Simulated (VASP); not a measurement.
A run of VASP 6.6.1 is set up as follows.

File INCAR:

```
  PREC = Accurate
  ENCUT = 520
  EDIFF = 1E-6
  ISMEAR = -1
  SIGMA = 0.05
  LREAL = False
  LASPH = True
  NELM = 100
  ALGO = Normal
  ISIF = 2
  LWAVE = False
  LCHARG = False
  GGA = PS
  NBANDS = 63
```

Contents of KPOINTS:

```
Automatic mesh
0
Gamma
  4 4 2
```

The input POSCAR:

```
HfIn4SiO6
1.0
    2.6825537329     -4.6428536975      0.0188302202
    2.6825537329      4.6428536975      0.0188302202
   -1.8268795656      0.0000000000      7.2001878131
Hf In Si O
1 4 1 6
Direct
    0.7883196058      0.2116803942      0.0000000000
    0.6209595681      0.3790404319      0.5000000000
    0.4550465233      0.5449534767      0.0000000000
    0.2847038852      0.7152961148      0.5000000000
    0.9584065081      0.0415934919      0.5000000000
    0.1216392473      0.8783607527      0.0000000000
    0.0622061157      0.1139667664      0.8635926135
    0.8860332336      0.9377938843      0.1364073865
    0.7957783065      0.5385671973      0.8633200893
    0.4614328027      0.2042216935      0.1366799107
    0.1527610740      0.6284468704      0.1363499836
    0.3715531296      0.8472389260      0.8636500164
```

Potentials or basis: VASP PAW PBE potentials, release 64 (Hf_pv, In_d, Si, O).

Launch:

```sh
$ cat potpaw_PBE.64/Hf_pv/POTCAR potpaw_PBE.64/In_d/POTCAR potpaw_PBE.64/Si/POTCAR potpaw_PBE.64/O/POTCAR > POTCAR
$ mpirun -np 1 vasp_std > vasp.out
```

Question: What does it give for the band gap on the k mesh?

Answer: Zero (bands 51 and 52 overlap by 1.14 eV).

Question: Estimate the pressure.

Answer: -0.4 GPa.

Stress tensor (GPa, compression positive):
```
-0.40  0.00  0.01
 0.00 -0.41  0.00
 0.01  0.00 -0.31
```

Caveat: the k points lie up to 0.44 Å⁻¹ apart, too coarse for converged energies and pressures of a metal; the PAW data sets were made with another functional, which shifts forces and pressure a little; spin-orbit coupling is left out, which moves the levels of the heavy elements.

Time and hardware: the PBEsol single point behind this (12 atoms in its input) took 2.1 min of wall time on one MPI rank of Intel Xeon 6975P-C (Granite Rapids). The host was shared with other jobs.
